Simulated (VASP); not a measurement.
# C in VASP: a series of runs

Runs on C. Level: PBE+D3(BJ). Tasks: single point.

Everything below comes from runs of VASP 6.6.1. Logs are shortened: lines on timing, memory, paths and dates and some standing lists are left out, and cuts for length are marked.

## 1. The cell of the first run

The cell holds a slab with vacuum, 4 atoms: a = 2.466 Å, b = 2.466 Å, c = 17.500 Å, α = 90.00°, β = 90.00°, γ = 120.00°.

## 2. Single point, PBE+D3(BJ)

The input, INCAR:

```
SYSTEM = C
  PREC = Accurate
  ENCUT = 520
  EDIFF = 1E-6
  ISMEAR = 0
  SIGMA = 0.1
  LREAL = .FALSE.
  LASPH = .TRUE.
  NELM = 120
  ALGO = Normal
  ISIF = 2
  LWAVE = .FALSE.
  LCHARG = .FALSE.
  LDIPOL = .TRUE.
  IDIPOL = 3
  DIPOL = 0.5 0.5 0.357
  GGA = PE
  IVDW = 12
  NBANDS = 16
  GGA_COMPAT = .FALSE.
  NELMDL = -8
```

The input, KPOINTS:

```
regular mesh
0
G
  15 15 1
  0 0 0
```

The input, POSCAR:

```
C
1.0
    2.4657005716      0.0000000000      0.0000000000
   -1.2328502858      2.1353593332      0.0000000000
    0.0000000000      0.0000000000     17.5000000000
C
4
Direct
    0.3333333333      0.6666666667      0.2571428571
    0.6666666667      0.3333333333      0.2571428571
    0.6666666667      0.3333333333      0.4577142857
    1.0000000000      0.0000000000      0.4577142857
```

Potentials or basis: VASP PAW PBE potentials, release 64 (C).

Command:

```sh
> cat potpaw_PBE.64/C/POTCAR > POTCAR
> mpirun -np 1 vasp_std > vasp.out
```

OUTCAR:

```text
SYSTEM = C
   PREC = Accurate
   ENCUT = 520
   EDIFF = 1E-6
   ISMEAR = 0
   LREAL = .FALSE.
   LASPH = .TRUE.
   NELM = 120
   ISIF = 2
   GGA = PE
   IVDW = 12
   NELMDL = -8
 IVDW          = 12

 ion  position               nearest neighbor table
   1  0.333  0.667  0.257-   2 1.42   2 1.42   2 1.42
   2  0.667  0.333  0.257-   1 1.42   1 1.42   1 1.42
   3  0.667  0.333  0.458-   4 1.42   4 1.42   4 1.42
   4  0.000  0.000  0.458-   3 1.42   3 1.42   3 1.42

  LATTYP: Found a hexagonal cell.
 ALAT       =     2.4657005716
 C/A-ratio  =     7.0973743534

  Lattice vectors:

 A1 = (   2.4657005716,   0.0000000000,   0.0000000000)
 A2 = (  -1.2328502858,   2.1353593332,   0.0000000000)
 A3 = (   0.0000000000,   0.0000000000,  17.5000000000)

Analysis of symmetry for initial positions (statically):
=====================================================================
 Subroutine PRICEL returns:
 Original cell was already a primitive cell.

 Routine SETGRP: Setting up the symmetry group for a
 hexagonal supercell.

 Subroutine GETGRP returns: Found 12 space group operations
 (whereof  6 operations were pure point group operations)
 out of a pool of 24 trial point group operations.

The static configuration has the point symmetry C_3v.
 The point group associated with its full space group is D_3d.

Analysis of symmetry for dynamics (positions and initial velocities):
=====================================================================
 Subroutine PRICEL returns:
 Original cell was already a primitive cell.

 Routine SETGRP: Setting up the symmetry group for a
 hexagonal supercell.

 Subroutine GETGRP returns: Found 12 space group operations
 (whereof  6 operations were pure point group operations)
 out of a pool of 24 trial point group operations.

The dynamic configuration has the point symmetry C_3v.
 The point group associated with its full space group is D_3d.

 Subroutine INISYM returns: Found 12 space group operations
 (whereof  6 operations are pure point group operations),
 and found     1 'primitive' translations

----------------------------------------------------------------------------------------

                                     Primitive cell

  volume of cell :      92.1402

  direct lattice vectors                    reciprocal lattice vectors
     2.465700572  0.000000000  0.000000000     0.405564249  0.234152628  0.000000000
    -1.232850286  2.135359333  0.000000000     0.000000000  0.468305256  0.000000000
     0.000000000  0.000000000 17.500000000     0.000000000  0.000000000  0.057142857

  length of vectors
     2.465700572  2.465700572 17.500000000     0.468305256  0.468305256  0.057142857

  position of ions in fractional coordinates (direct lattice)
     0.333333333  0.666666667  0.257142857
     0.666666667  0.333333333  0.257142857
     0.666666667  0.333333333  0.457714286
     0.000000000  0.000000000  0.457714286

  ion indices of the primitive-cell ions
   primitive index   ion index
                 1           1
                 2           2
                 3           3
                 4           4

----------------------------------------------------------------------------------------

 KPOINTS: regular mesh

Automatic generation of k-mesh.
 Grid dimensions read from file:
 generate k-points for:   15   15    1

 Generating k-lattice:

  Cartesian coordinates                     Fractional coordinates (reciprocal lattice)
     0.027037617  0.015610175  0.000000000     0.066666667  0.000000000  0.000000000
     0.000000000  0.031220350  0.000000000     0.000000000  0.066666667  0.000000000
     0.000000000  0.000000000  0.057142857     0.000000000  0.000000000  1.000000000

  Length of vectors
     0.031220350  0.031220350  0.057142857

  Shift w.r.t. Gamma in fractional coordinates (k-lattice)
     0.000000000  0.000000000  0.000000000

 Subroutine IBZKPT returns following result:
 ===========================================

 Found     27 irreducible k-points:

 Following reciprocal coordinates:
            Coordinates               Weight
  0.000000  0.000000  0.000000      1.000000
  0.066667  0.000000  0.000000      6.000000
  0.133333  0.000000  0.000000      6.000000
  0.200000  0.000000  0.000000      6.000000
  0.266667  0.000000  0.000000      6.000000
  0.333333  0.000000  0.000000      6.000000
[... 16 lines left out ...]
  0.333333  0.200000  0.000000     12.000000
  0.400000  0.200000  0.000000      6.000000
 [... further k-points ...]
   k-points           NKPTS =     27   k-points in BZ     NKDIM =     27   number of bands    NBANDS=     16
   number of dos      NEDOS =    301   number of ions     NIONS =      4
   total plane-waves  NPLWV =  45360
   dimension x,y,z NGX =    18 NGY =   18 NGZ =  140
   dimension x,y,z NGXF=    36 NGYF=   36 NGZF=  280
   ions per type =               4
   NGX,Y,Z   is equivalent  to a cutoff of  12.14, 12.14, 13.30 a.u.
   NGXF,Y,Z  is equivalent  to a cutoff of  24.27, 24.27, 26.60 a.u.
 SYSTEM =  C
   PREC   = accura    normal or accurate (medium, high low for compatibility)
   ISTART =      0    job   : 0-new  1-cont  2-samecut
   ICHARG =      2    charge: 1-file 2-atom 10-const
   ISPIN  =      1    spin polarized calculation?
   LNONCOLLINEAR =      F non collinear calculations
   LSORBIT =      F    spin-orbit coupling
   LASPH  =      T    aspherical Exc in radial PAW
   ENCUT  =  520.0 eV  38.22 Ry    6.18 a.u.   4.58  4.58 32.54*2*pi/ulx,y,z
   NELM   =    120;   NELMIN=  2; NELMDL= -8     # of ELM steps
   EDIFF  = 0.1E-05   stopping-criterion for ELM
   LREAL  =      F    real-space projection
   EDIFFG = 0.1E-04   stopping-criterion for IOM
   NSW    =      0    number of steps for IOM
   IBRION =     -1    ionic relax: 0-MD 1-quasi-New 2-CG
   NFREE  =      0    steps in history (QN), initial steepest desc. (CG)
   ISIF   =      2    stress and relaxation
   ISYM   =      2    0-nonsym 1-usesym 2-fastsym
   POTIM  = 0.5000    time-step for ionic-motion
   TEBEG  =    0.0;   TEEND  =   0.0 temperature during run
   PSTRESS=    0.0 pullay stress
   NELECT =      16.0000    total number of electrons
   NUPDOWN=      -1.0000    fix difference up-down
   EMIN   =  10.00;   EMAX   =-10.00  energy-range for DOS
   EFERMI =   0.00;   METHOD = LEGACY
   ISMEAR =     0;   SIGMA  =   0.10  broadening in eV -4-tet -1-fermi 0-gaus
   EFERMI_NEDOS =   21; number of points for ismear=-14 and -15
   IALGO  =     38    algorithm
   IMIX   =      4    mixing-type and parameters
     AMIX     =   0.40;   BMIX     =  1.00
     AMIX_MAG =   1.60;   BMIX_MAG =  1.00
  volume/ion in A,a.u.               =      23.04       155.45
  Fermi-wavevector in a.u.,A,eV,Ry     =   0.913338  1.725959 11.349803  0.834187
  Thomas-Fermi vector in A             =   2.037838
   LORBIT       =      0    0 simple, 1 ext, 2 COOP (PROOUT), +10 PAW based schemes
   GGA     = PE    functional components
   LHFCALC =     F    Hartree Fock is set to
   AEXX    =    0.0000 exact exchange contribution
   IVDW    =    12    specifies the selected vdW correction
   LEPSILON=     F    determine dielectric tensor
   LRPA    =     F    only Hartree local field effects (RPA)
 non-spin polarized calculation
 Gauss-broadening in eV      SIGMA  =   0.10
  energy-cutoff  :      520.00
  volume of cell :       92.14
 maximum number of plane-waves:      2521
   NGX =  9   NGY =  9   NGZ = 65

 dipolmoment           0.000000      0.000000      0.000370 electrons x Angstroem

 number of electron      15.9999997 magnetization

 dipolmoment           0.000000      0.000000     -0.000010 electrons x Angstroem

 Free energy of the ion-electron system (eV)
  ---------------------------------------------------
  ext. energy  EPLUGINS =         0.00000000
  ---------------------------------------------------
  free energy    TOTEN  =       -36.88586600 eV

  energy without entropy =      -36.88486156  energy(sigma->0) =      -36.88536378

 E-fermi :  -0.8304     XC(G=0):  -4.4661

 val. band max:       -0.8304782991   @ k =   0.3333   0.3333   0.0000
 cond. band min:      -0.8304099969   @ k =   0.3333   0.3333   0.0000
 fundamental gap:      0.0000683021
 Fermi energy:        -0.8304359552

 k-point     1 :       0.0000    0.0000    0.0000
  band No.  band energies     occupation
      1     -20.3974      2.00000
      2     -20.2923      2.00000
      3      -8.8203      2.00000
      4      -8.0487      2.00000
      5      -3.8658      2.00000
      6      -3.8658      2.00000
[... 8 lines left out ...]
     15       7.4817      0.00000
     16       7.4987      0.00000

 k-point     2 :       0.0667    0.0000    0.0000
  band No.  band energies     occupation
      1     -20.2920      2.00000
      2     -20.1876      2.00000
      3      -8.6933      2.00000
      4      -7.9251      2.00000
      5      -4.2919      2.00000
      6      -4.2828      2.00000
[... 8 lines left out ...]
     15       7.5571      0.00000
     16       7.9327      0.00000

 k-point     3 :       0.1333    0.0000    0.0000
  band No.  band energies     occupation
      1     -19.9764      2.00000
      2     -19.8742      2.00000
      3      -8.3144      2.00000
      4      -7.5565      2.00000
      5      -5.4232      2.00000
      6      -5.4067      2.00000
[... 8 lines left out ...]
     15       7.5953      0.00000
     16       8.8528      0.00000

 k-point     4 :       0.2000    0.0000    0.0000
  band No.  band energies     occupation
      1     -19.4530      2.00000
      2     -19.3544      2.00000
      3      -7.6899      2.00000
      4      -6.9745      2.00000
      5      -6.9543      2.00000
      6      -6.9451      2.00000
[... 8 lines left out ...]
     15       7.4714      0.00000
     16       7.6805      0.00000

 k-point     5 :       0.2667    0.0000    0.0000
  band No.  band energies     occupation
      1     -18.7261      2.00000
      2     -18.6323      2.00000
      3      -8.7100      2.00000
      4      -8.6746      2.00000
      5      -6.8336      2.00000
      6      -6.1242      2.00000
[... 8 lines left out ...]
     15       7.1794      0.00000
     16       7.8082      0.00000

 k-point     6 :       0.3333    0.0000    0.0000
  band No.  band energies     occupation
      1     -17.8034      2.00000
      2     -17.7156      2.00000
      3     -10.4781      2.00000
      4     -10.4331      2.00000
      5      -6.6143      2.00000
      6      -6.5977      2.00000
[... 8 lines left out ...]
     15       7.4860      0.00000
     16       8.9293      0.00000
[... 267 lines left out ...]
 k-point    21 :       0.2000    0.2000    0.0000
  band No.  band energies     occupation
      1     -17.6020      2.00000
      2     -17.5157      2.00000
      3      -9.7752      2.00000
      4      -9.7541      2.00000
      5      -8.2955      2.00000
      6      -8.2797      2.00000
[... 8 lines left out ...]
     15       9.5152      0.00000
     16       9.9861      0.00000

 k-point    22 :       0.2667    0.2000    0.0000
  band No.  band energies     occupation
      1     -16.6037      2.00000
      2     -16.5240      2.00000
      3     -11.0638      2.00000
      4     -11.0283      2.00000
      5      -9.1189      2.00000
      6      -9.0932      2.00000
[... 8 lines left out ...]
     15      10.0780      0.00000
     16      10.3827      0.00000

 k-point    23 :       0.3333    0.2000    0.0000
  band No.  band energies     occupation
      1     -15.4559      2.00000
      2     -15.3855      2.00000
      3     -12.4930      2.00000
      4     -12.4448      2.00000
      5      -9.5488      2.00000
      6      -9.5162      2.00000
[... 8 lines left out ...]
     15      10.4206      0.00000
     16      11.0862      0.00000

 k-point    24 :       0.4000    0.2000    0.0000
  band No.  band energies     occupation
      1     -14.5129      2.00000
      2     -14.4767      2.00000
      3     -13.5156      2.00000
      4     -13.4922      2.00000
      5      -9.6824      2.00000
      6      -9.6480      2.00000
[... 8 lines left out ...]
     15      11.0592      0.00000
     16      11.1995      0.00000

 [... further k-points ...]

------------------------ aborting loop because EDIFF is reached ----------------------------------------

 vacuum level on the upper side and lower side of the slab       (xc-potential included)        -0.270        -0.273

 Edisp (eV)   -0.46488

 E8    (eV) :    -0.1384

  FORCE on cell =-STRESS in cart. coord.  units (eV):
  Direction    XX          YY          ZZ          XY          YZ          ZX
  --------------------------------------------------------------------------------------
  -------------------------------------------------------------------------------------
  Total       0.12764     0.12764    -0.12122     0.00000     0.00000    -0.00000
  in kB       2.21940     2.21940    -2.10787     0.00000     0.00000    -0.00000
  external pressure =        0.78 kB  Pullay stress =        0.00 kB

 VOLUME and BASIS-vectors are now :
 -----------------------------------------------------------------------------
  energy-cutoff  :      520.00
  volume of cell :       92.14
      direct lattice vectors                 reciprocal lattice vectors
     2.465700572  0.000000000  0.000000000     0.405564249  0.234152628  0.000000000
    -1.232850286  2.135359333  0.000000000     0.000000000  0.468305256  0.000000000
     0.000000000  0.000000000 17.500000000     0.000000000  0.000000000  0.057142857

 POSITION                                       TOTAL-FORCE (eV/Angst)
 -----------------------------------------------------------------------------------
     -0.00000      1.42357      4.50000        -0.000000      0.000000      0.006778
      1.23285      0.71179      4.50000         0.000000      0.000000      0.020953
      1.23285      0.71179      8.01000        -0.000000     -0.000000     -0.020953
      0.00000      0.00000      8.01000         0.000000     -0.000000     -0.006778
 -----------------------------------------------------------------------------------
    total drift:                               -0.000000      0.000000     -0.000310

  FREE ENERGIE OF THE ION-ELECTRON SYSTEM (eV)
  ---------------------------------------------------
  free  energy   TOTEN  =       -37.3507465817 eV

  energy  without entropy=      -37.3497421405  energy(sigma->0) =      -37.35024436

 vacuum level on the upper side and lower side of the slab         3.233         3.229
```

It took 50 s on 1 thread of Intel Xeon 8481C, shared host; peak memory 0.21 GiB.

Results:

```
Free energy                : -37.3507 eV
Largest force              : 0.021 eV/Å
Band gap on the k mesh     : zero (filled and empty bands touch)
Dispersion energy per atom : -0.116 eV
```

Forces on the atoms (eV/Å):
```
C    0.000  0.000  0.007
C    0.000  0.000  0.021
C    0.000  0.000 -0.021
C    0.000  0.000 -0.007
```

## 3. Single point, PBE+D3(BJ) (layers slid over each other)

The input, INCAR:

```
SYSTEM = C
PREC = Accurate ; ENCUT = 520
EDIFF = 1E-6 ; ISMEAR = 0
SIGMA = 0.1 ; LREAL = .FALSE.
LASPH = .TRUE. ; NELM = 120
ALGO = Normal ; ISIF = 2
LWAVE = .FALSE. ; LCHARG = .FALSE.
LDIPOL = .TRUE. ; IDIPOL = 3
DIPOL = 0.5 0.5 0.349 ; GGA = PE
IVDW = 12 ; NBANDS = 16
GGA_COMPAT = .FALSE. ; NELMDL = -8
```

The input, KPOINTS:

```
Automatic mesh
0
G
  15 15 1
  0 0 0
```

POSCAR, as its differences from that of step 2:

```diff
@@ -10,3 +10,3 @@
     0.6666666667      0.3333333333      0.2571428571
-    0.6666666667      0.3333333333      0.4577142857
-    1.0000000000      0.0000000000      0.4577142857
+    0.6666666667      0.3333333333      0.4417142857
+    1.0000000000      0.0000000000      0.4417142857
```

Potentials or basis: VASP PAW PBE potentials, release 64 (C).

Command:

```sh
> cat potpaw_PBE.64/C/POTCAR > POTCAR
> mpirun -np 1 vasp_std > vasp.out
```

OUTCAR:

```text
SYSTEM = C
   PREC = Accurate
   ENCUT = 520
   EDIFF = 1E-6
   ISMEAR = 0
   LREAL = .FALSE.
   LASPH = .TRUE.
   NELM = 120
   ISIF = 2
   GGA = PE
   IVDW = 12
   NELMDL = -8
 IVDW          = 12

 ion  position               nearest neighbor table
   1  0.333  0.667  0.257-   2 1.42   2 1.42   2 1.42
   2  0.667  0.333  0.257-   1 1.42   1 1.42   1 1.42
   3  0.667  0.333  0.442-   4 1.42   4 1.42   4 1.42
   4  0.000  0.000  0.442-   3 1.42   3 1.42   3 1.42

  LATTYP: Found a hexagonal cell.
 ALAT       =     2.4657005716
 C/A-ratio  =     7.0973743534

  Lattice vectors:

 A1 = (   2.4657005716,   0.0000000000,   0.0000000000)
 A2 = (  -1.2328502858,   2.1353593332,   0.0000000000)
 A3 = (   0.0000000000,   0.0000000000,  17.5000000000)

Analysis of symmetry for initial positions (statically):
=====================================================================
 Subroutine PRICEL returns:
 Original cell was already a primitive cell.

 Routine SETGRP: Setting up the symmetry group for a
 hexagonal supercell.

[... 184 lines left out ...]
  band No.  band energies     occupation
      1     -20.4589      2.00000
      2     -20.2578      2.00000
      3      -9.0217      2.00000
      4      -7.8502      2.00000
      5      -3.8786      2.00000
      6      -3.8786      2.00000
[... 433 lines left out ...]
      3     -13.5362      2.00000
      4     -13.4905      2.00000
      5      -9.7114      2.00000
      6      -9.6399      2.00000
[... 8 lines left out ...]
     15      11.1297      0.00000
     16      11.2564      0.00000

 [... further k-points ...]

------------------------ aborting loop because EDIFF is reached ----------------------------------------

 vacuum level on the upper side and lower side of the slab       (xc-potential included)        -0.137        -0.141

 Edisp (eV)   -0.49213

 E8    (eV) :    -0.1478

  FORCE on cell =-STRESS in cart. coord.  units (eV):
  Direction    XX          YY          ZZ          XY          YZ          ZX
  --------------------------------------------------------------------------------------
  -------------------------------------------------------------------------------------
  Total       0.09651     0.09651     0.20423     0.00000     0.00000     0.00000
  in kB       1.67821     1.67821     3.55130     0.00000     0.00000     0.00000
  external pressure =        2.30 kB  Pullay stress =        0.00 kB

 VOLUME and BASIS-vectors are now :
 -----------------------------------------------------------------------------
  energy-cutoff  :      520.00
  volume of cell :       92.14
      direct lattice vectors                 reciprocal lattice vectors
     2.465700572  0.000000000  0.000000000     0.405564249  0.234152628  0.000000000
    -1.232850286  2.135359333  0.000000000     0.000000000  0.468305256  0.000000000
     0.000000000  0.000000000 17.500000000     0.000000000  0.000000000  0.057142857

 POSITION                                       TOTAL-FORCE (eV/Angst)
 -----------------------------------------------------------------------------------
     -0.00000      1.42357      4.50000         0.000000     -0.000000     -0.049994
      1.23285      0.71179      4.50000        -0.000000      0.000000     -0.021174
      1.23285      0.71179      7.73000         0.000000     -0.000000      0.021174
      0.00000      0.00000      7.73000        -0.000000      0.000000      0.049994
 -----------------------------------------------------------------------------------
    total drift:                               -0.000000     -0.000000     -0.000073

  FREE ENERGIE OF THE ION-ELECTRON SYSTEM (eV)
  ---------------------------------------------------
  free  energy   TOTEN  =       -37.3471577820 eV

  energy  without entropy=      -37.3461547782  energy(sigma->0) =      -37.34665628

 vacuum level on the upper side and lower side of the slab         3.385         3.384
```

It took 1.9 min on 1 thread of Intel Xeon 8481C, shared host; peak memory 0.21 GiB.

Results:

- Free energy: -37.3472 eV
- Largest force: 0.050 eV/Å
- Band gap on the k mesh: zero (filled and empty bands touch)
- Dispersion energy per atom: -0.123 eV

Forces in eV/Å, atoms in the order of the input:
```
C    0.000  0.000 -0.050
C    0.000  0.000 -0.021
C    0.000  0.000  0.021
C    0.000  0.000  0.050
```

Levels at points of the mesh, in eV from the Fermi level:
```tsv
k point	band 4	band 5	band 6	band 7	band 8	band 9	band 10	band 11	band 12	band 13
(0.00, 0.00, 0.00)	-7.00	-3.02	-3.02	-3.01	-3.01	3.46	3.90	4.82	6.53	6.93
```

Caveat: the cell differs from its parent crystal (layers slid over each other).
